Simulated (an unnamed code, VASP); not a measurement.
# Au: VASP beside the unnamed code

```
Au
1.0
     0.00000    2.83943    2.83943
     2.83943    0.00000    2.83943
     2.83943    2.83943    0.00000
Au
2
Direct
  0.12500 0.12500 0.12500
  0.87500 0.87500 0.87500
```

Alike in both runs: task relaxation of cell and atoms; functional BLYP; k mesh 10 × 10 × 10; occupations fermi-dirac, width 0.1 eV; no spin polarisation.

|  | VASP | unnamed code |
| --- | --- | --- |
| version | VASP 6.6.1 | unnamed code |
| potentials or method | VASP PAW PBE potentials, release 64 (Au), cutoff 600 eV | plane waves (420 eV) with PAW, scalar-relativistic |
| valence electrons in the cell | 22 | 38 |

The unnamed code gave:

* relaxed volume (Å³/atom): 31.38
* relaxed length of the cell vector where the two differ most in proportion (Å): 4.461

What did VASP give for the same quantities?

Relaxed volume (Å³/atom): 31.53; relaxed length of the cell vector where the two differ most in proportion (Å): 4.468.

VASP's potentials were made for PBE, not for BLYP. VASP's potentials hold 22 valence electrons a cell and the unnamed code's 38, so a difference there can come from the potentials and not from the codes.

Neither program's run includes spin-orbit coupling. Noted on VASP's run: the volume moved by over 15 %.
